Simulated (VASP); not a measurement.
# MoSeS (v_f.b) in VASP: single point with PBEsol+D4

Aim: the single point of MoSeS (v_f.b) with PBEsol+D4.

All numbers are computed with VASP 6.6.1; they aren't measurements. Logs are shortened: lines on timing, memory, paths and dates and some standing lists are left out, and cuts for length are marked.

## (1) The cell of the first run

The cell holds a slab with vacuum, 3 atoms: a = 3.158 Å, b = 3.158 Å, c = 24.540 Å, α = 90.00°, β = 90.00°, γ = 120.00°.

## (2) Single point, PBEsol+D4

File INCAR:

```
SYSTEM = MoSeS
ALGO = Normal
DIPOL = 0.5 0.5 0.625
EDIFF = 1E-6
ENCUT = 400
GGA = PS
GGA_COMPAT = .False.
IDIPOL = 3
ISIF = 2
ISMEAR = 0
IVDW = 13
LASPH = .True.
LCHARG = .False.
LDIPOL = .True.
LREAL = .False.
LWAVE = .False.
NBANDS = 20
NELM = 120
NELMDL = -8
PREC = Accurate
SIGMA = 0.04
```

File KPOINTS:

```
k-points
0
Gamma
  12 12 1
  0 0 0
```

File POSCAR:

```
MoSeS
1.0
    3.1580815252      0.0000000000      0.0000000000
   -1.5790407626      2.7349788280      0.0000000000
    0.0000000000      0.0000000000     24.5400000000
Se Mo S
1 1 1
Direct
    0.3333333333      0.6666666667      0.5573926228
    0.6666666667      0.3333333333      0.6271616779
    0.3333333333      0.6666666667      0.6897977535
```

Potentials or basis: VASP PAW PBE potentials, release 64 (Se, Mo_sv, S).

The run is started by

```
$ cat potpaw_PBE.64/Se/POTCAR potpaw_PBE.64/Mo_sv/POTCAR potpaw_PBE.64/S/POTCAR > POTCAR
$ mpirun -np 1 vasp_std > vasp.out
```

OUTCAR:

```text
SYSTEM = MoSeS
   EDIFF = 1E-6
   ENCUT = 400
   GGA = PS
   ISIF = 2
   ISMEAR = 0
   IVDW = 13
   LASPH = .True.
   LREAL = .False.
   NELM = 120
   NELMDL = -8
   PREC = Accurate

 ion  position               nearest neighbor table
   1  0.333  0.667  0.557-   2 2.50   2 2.50   2 2.50
   2  0.667  0.333  0.627-   3 2.38   3 2.38   3 2.38   1 2.50   1 2.50   1 2.50
   3  0.333  0.667  0.690-   2 2.38   2 2.38   2 2.38

  LATTYP: Found a hexagonal cell.
 ALAT       =     3.1580815252
 C/A-ratio  =     7.7705403753

  Lattice vectors:

 A1 = (   3.1580815252,   0.0000000000,   0.0000000000)
 A2 = (  -1.5790407626,   2.7349788280,   0.0000000000)
 A3 = (   0.0000000000,   0.0000000000,  24.5400000000)

Analysis of symmetry for initial positions (statically):
=====================================================================
 Subroutine PRICEL returns:
 Original cell was already a primitive cell.

 Routine SETGRP: Setting up the symmetry group for a
 hexagonal supercell.

 Subroutine GETGRP returns: Found  6 space group operations
 (whereof  6 operations were pure point group operations)
 out of a pool of 24 trial point group operations.

The static configuration has the point symmetry C_3v.

Analysis of symmetry for dynamics (positions and initial velocities):
=====================================================================
 Subroutine PRICEL returns:
 Original cell was already a primitive cell.

 Routine SETGRP: Setting up the symmetry group for a
 hexagonal supercell.

 Subroutine GETGRP returns: Found  6 space group operations
 (whereof  6 operations were pure point group operations)
 out of a pool of 24 trial point group operations.

The dynamic configuration has the point symmetry C_3v.

 Subroutine INISYM returns: Found  6 space group operations
 (whereof  6 operations are pure point group operations),
 and found     1 'primitive' translations

----------------------------------------------------------------------------------------

                                     Primitive cell

  volume of cell :     211.9590

  direct lattice vectors                    reciprocal lattice vectors
     3.158081525  0.000000000  0.000000000     0.316647937  0.182816772  0.000000000
    -1.579040763  2.734978828  0.000000000     0.000000000  0.365633543  0.000000000
     0.000000000  0.000000000 24.540000000     0.000000000  0.000000000  0.040749796

  length of vectors
     3.158081525  3.158081525 24.540000000     0.365633543  0.365633543  0.040749796

  position of ions in fractional coordinates (direct lattice)
     0.333333333  0.666666667  0.557392623
     0.666666667  0.333333333  0.627161678
     0.333333333  0.666666667  0.689797754

  ion indices of the primitive-cell ions
   primitive index   ion index
                 1           1
                 2           2
                 3           3

----------------------------------------------------------------------------------------

 KPOINTS: k-points

Automatic generation of k-mesh.
 Grid dimensions read from file:
 generate k-points for:   12   12    1

 Generating k-lattice:

  Cartesian coordinates                     Fractional coordinates (reciprocal lattice)
     0.026387328  0.015234731  0.000000000     0.083333333  0.000000000  0.000000000
     0.000000000  0.030469462  0.000000000     0.000000000  0.083333333  0.000000000
     0.000000000  0.000000000  0.040749796     0.000000000  0.000000000  1.000000000

  Length of vectors
     0.030469462  0.030469462  0.040749796

  Shift w.r.t. Gamma in fractional coordinates (k-lattice)
     0.000000000  0.000000000  0.000000000

 Subroutine IBZKPT returns following result:
 ===========================================

 Found     19 irreducible k-points:

 Following reciprocal coordinates:
            Coordinates               Weight
  0.000000  0.000000  0.000000      1.000000
  0.083333  0.000000  0.000000      6.000000
  0.166667 -0.000000  0.000000      6.000000
  0.250000  0.000000  0.000000      6.000000
  0.333333 -0.000000  0.000000      6.000000
  0.416667 -0.000000  0.000000      6.000000
[... 11 lines left out ...]
  0.333333  0.250000  0.000000     12.000000
  0.333333  0.333333  0.000000      2.000000
   k-points           NKPTS =     19   k-points in BZ     NKDIM =     19   number of bands    NBANDS=     20
   number of dos      NEDOS =    301   number of ions     NIONS =      3
   total plane-waves  NPLWV =  92160
   dimension x,y,z NGX =    24 NGY =   24 NGZ =  160
   dimension x,y,z NGXF=    48 NGYF=   48 NGZF=  320
   ions per type =               1   1   1
   NGX,Y,Z   is equivalent  to a cutoff of  12.63, 12.63, 10.84 a.u.
   NGXF,Y,Z  is equivalent  to a cutoff of  25.27, 25.27, 21.68 a.u.
 SYSTEM =  MoSeS
   PREC   = accura    normal or accurate (medium, high low for compatibility)
   ISTART =      0    job   : 0-new  1-cont  2-samecut
   ICHARG =      2    charge: 1-file 2-atom 10-const
   ISPIN  =      1    spin polarized calculation?
   LNONCOLLINEAR =      F non collinear calculations
   LSORBIT =      F    spin-orbit coupling
   LASPH  =      T    aspherical Exc in radial PAW
   ENCUT  =  400.0 eV  29.40 Ry    5.42 a.u.   5.15  5.15 40.02*2*pi/ulx,y,z
   NELM   =    120;   NELMIN=  2; NELMDL= -8     # of ELM steps
   EDIFF  = 0.1E-05   stopping-criterion for ELM
   LREAL  =      F    real-space projection
   EDIFFG = 0.1E-04   stopping-criterion for IOM
   NSW    =      0    number of steps for IOM
   IBRION =     -1    ionic relax: 0-MD 1-quasi-New 2-CG
   NFREE  =      0    steps in history (QN), initial steepest desc. (CG)
   ISIF   =      2    stress and relaxation
   ISYM   =      2    0-nonsym 1-usesym 2-fastsym
   POTIM  = 0.5000    time-step for ionic-motion
   TEBEG  =    0.0;   TEEND  =   0.0 temperature during run
   PSTRESS=    0.0 pullay stress
   NELECT =      26.0000    total number of electrons
   NUPDOWN=      -1.0000    fix difference up-down
   EMIN   =  10.00;   EMAX   =-10.00  energy-range for DOS
   EFERMI =   0.00;   METHOD = LEGACY
   ISMEAR =     0;   SIGMA  =   0.04  broadening in eV -4-tet -1-fermi 0-gaus
   EFERMI_NEDOS =   21; number of points for ismear=-14 and -15
   IALGO  =     38    algorithm
   IMIX   =      4    mixing-type and parameters
     AMIX     =   0.40;   BMIX     =  1.00
     AMIX_MAG =   1.60;   BMIX_MAG =  1.00
  volume/ion in A,a.u.               =      70.65       476.79
  Fermi-wavevector in a.u.,A,eV,Ry     =   0.813421  1.537143  9.002343  0.661654
  Thomas-Fermi vector in A             =   1.923143
   LORBIT       =      0    0 simple, 1 ext, 2 COOP (PROOUT), +10 PAW based schemes
   GGA     = PS    functional components
   LHFCALC =     F    Hartree Fock is set to
   AEXX    =    0.0000 exact exchange contribution
   IVDW    =    13    specifies the selected vdW correction
   LEPSILON=     F    determine dielectric tensor
   LRPA    =     F    only Hartree local field effects (RPA)
 non-spin polarized calculation
 Gauss-broadening in eV      SIGMA  =   0.04
  energy-cutoff  :      400.00
  volume of cell :      211.96
 maximum number of plane-waves:      3871
 NGX is ok and might be reduce to    24
   NGX = 11   NGY = 11   NGZ = 81

 dipolmoment           0.000000      0.000000     -0.000019 electrons x Angstroem

 number of electron      25.9999999 magnetization

 dipolmoment           0.000000      0.000000      0.034142 electrons x Angstroem

 Free energy of the ion-electron system (eV)
  ---------------------------------------------------
  ext. energy  EPLUGINS =         0.00000000
  ---------------------------------------------------
  free energy    TOTEN  =       -22.46075421 eV

  energy without entropy =      -22.46075421  energy(sigma->0) =      -22.46075421

 E-fermi :  -2.2274     XC(G=0):  -3.2851

 val. band max:       -2.4100184568   @ k =   0.3333   0.3333   0.0000
 cond. band min:      -0.7212006513   @ k =   0.1667   0.1667   0.0000
 fundamental gap:      1.6888178055
 Fermi energy:        -2.2273630725

 k-point     1 :       0.0000    0.0000    0.0000
  band No.  band energies     occupation
      1     -63.0334      2.00000
      2     -37.2847      2.00000
      3     -36.9860      2.00000
      4     -36.9860      2.00000
      5     -16.9375      2.00000
      6     -15.5620      2.00000
[... 12 lines left out ...]
     19       3.2098      0.00000
     20       3.2225      0.00000

 k-point     2 :       0.0833    0.0000    0.0000
  band No.  band energies     occupation
      1     -63.0306      2.00000
      2     -37.2790      2.00000
      3     -37.0141      2.00000
      4     -36.9924      2.00000
      5     -16.8271      2.00000
      6     -15.5057      2.00000
[... 12 lines left out ...]
     19       3.3507      0.00000
     20       3.3965      0.00000

 k-point     3 :       0.1667   -0.0000    0.0000
  band No.  band energies     occupation
      1     -63.0228      2.00000
      2     -37.2635      2.00000
      3     -37.0904      2.00000
      4     -37.0097      2.00000
      5     -16.5103      2.00000
      6     -15.3454      2.00000
[... 12 lines left out ...]
     19       3.7641      0.00000
     20       3.8145      0.00000

 k-point     4 :       0.2500    0.0000    0.0000
  band No.  band energies     occupation
      1     -63.0122      2.00000
      2     -37.2420      2.00000
      3     -37.1934      2.00000
      4     -37.0334      2.00000
      5     -16.0332      2.00000
      6     -15.1072      2.00000
[... 314 lines left out ...]
 k-point    18 :       0.3333    0.2500    0.0000
  band No.  band energies     occupation
      1     -62.9871      2.00000
      2     -37.3239      2.00000
      3     -37.1991      2.00000
      4     -37.1910      2.00000
      5     -14.6135      2.00000
      6     -14.3561      2.00000
[... 12 lines left out ...]
     19       5.6059      0.00000
     20       6.6817      0.00000

 k-point    19 :       0.3333    0.3333    0.0000
  band No.  band energies     occupation
      1     -62.9857      2.00000
      2     -37.2928      2.00000
      3     -37.2473      2.00000
      4     -37.1882      2.00000
      5     -14.5265      2.00000
      6     -14.2928      2.00000
[... 12 lines left out ...]
     19       4.7555      0.00000
     20       7.0533      0.00000

------------------------ aborting loop because EDIFF is reached ----------------------------------------

 vacuum level on the upper side and lower side of the slab       (xc-potential included)         0.341        -0.357

  DFT-D4 for vdW energy calculation

  Edisp (eV):   -0.55008

  FORCE on cell =-STRESS in cart. coord.  units (eV):
  Direction    XX          YY          ZZ          XY          YZ          ZX
  --------------------------------------------------------------------------------------
  -------------------------------------------------------------------------------------
  Total       0.74074     0.74074    -0.01397    -0.00000    -0.00000     0.00000
  in kB       5.59921     5.59921    -0.10562    -0.00000    -0.00000     0.00000
  external pressure =        3.70 kB  Pullay stress =        0.00 kB

 VOLUME and BASIS-vectors are now :
 -----------------------------------------------------------------------------
  energy-cutoff  :      400.00
  volume of cell :      211.96
      direct lattice vectors                 reciprocal lattice vectors
     3.158081525  0.000000000  0.000000000     0.316647937  0.182816772  0.000000000
    -1.579040763  2.734978828  0.000000000     0.000000000  0.365633543  0.000000000
     0.000000000  0.000000000 24.540000000     0.000000000  0.000000000  0.040749796

 POSITION                                       TOTAL-FORCE (eV/Angst)
 -----------------------------------------------------------------------------------
     -0.00000      1.82332     13.67841         0.000000      0.000000     -0.043195
      1.57904      0.91166     15.39055        -0.000000      0.000000      0.030852
     -0.00000      1.82332     16.92764         0.000000      0.000000      0.012343
 -----------------------------------------------------------------------------------
    total drift:                               -0.000000     -0.000000      0.000076

  FREE ENERGIE OF THE ION-ELECTRON SYSTEM (eV)
  ---------------------------------------------------
  free  energy   TOTEN  =       -23.0108378679 eV

  energy  without entropy=      -23.0108378679  energy(sigma->0) =      -23.01083787

 vacuum level on the upper side and lower side of the slab         3.553         2.838
```

Wall time 3.2 min (1 thread of AMD EPYC 7R43 (Zen 3), shared host); peak memory 0.25 GiB.

What came out:

```yaml
Free_energy: -23.0108 eV
Largest_force: 0.043 eV/Å
Band_gap_on_the_k_mesh: 1.69 eV, indirect (least direct gap 1.87 eV)
Dispersion_energy_per_atom: -0.183 eV
```

Forces on the atoms (eV/Å):
```
Se   0.000  0.000 -0.043
Mo   0.000  0.000  0.031
S    0.000  0.000  0.012
```

Caveat: the PAW data sets were made with another functional, which shifts forces and pressure a little.
